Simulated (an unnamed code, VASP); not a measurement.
One calculation of ScSb3S, two programs

```
Sc Sb S
1.0
     4.55394    0.00000    0.00000
     0.00000    4.55394    0.00000
     0.00000    0.00000    7.74842
Sc Sb S
1 3 1
Direct
  0.00000 0.00000 0.18291
  0.50000 0.50000 0.10160
  0.00000 0.50000 0.42828
  0.50000 0.00000 0.42828
  0.50000 0.50000 0.62683
```

Change from the starting cell: species swapped into the NdBPt3 type (P4mm, No. 99).

Alike in both runs: functional PBE; k mesh 4 × 4 × 4; occupations gaussian, width 0.1 eV; no spin polarisation.

The unnamed code relaxed the structure, and its values are those at the end. VASP's run is a single point on that final structure, the one shown.

|  | VASP | unnamed code |
| --- | --- | --- |
| version | VASP 6.6.1 | unnamed code |
| potentials or method | VASP PAW PBE potentials, release 64 (Sc_sv, Sb, S) | scalar-relativistic, plane waves, PAW |
| plane-wave cutoff (eV) | 520 | 420 |
| valence electrons in the cell | 32 | 62 |

The unnamed code gave:

| Item | Value |
| --- | --- |
| gap on the k mesh at the Fermi level (eV) | none |
| pressure (GPa) | 0.0 |
| rms of the force components (eV/Å) | 0.006 |

Which values does VASP return?

gap on the k mesh at the Fermi level (eV): none; pressure (GPa): -0.1; rms of the force components (eV/Å): 0.013.

A gap of «none» marks a metal or a gap that the smearing closes. VASP's potentials hold 32 valence electrons a cell and the unnamed code's 62, so a difference there can come from the potentials and not from the codes.

Spin-orbit coupling is off throughout.

Time and hardware:

|  | unnamed code | VASP |
| --- | --- | --- |
| wall time | 123 s | not given |
| run on | 1 thread | 1 core |
| processor | Intel Xeon Platinum 8375C (Ice Lake) | Intel Xeon Platinum 8175M (Skylake/Cascade Lake) |
| launch command | `dft run input.yaml --threads 1 --pin off --max-ram 2560MiB --backend cpu --events-out ev --progress --plain --runs-dir out` | `mpirun -np 1 vasp_std > vasp.out` |

Each time is that of a single run on a shared host, so it is rough. The unnamed code's time covers its whole relaxation, of 17 steps. The unnamed code was a development build.
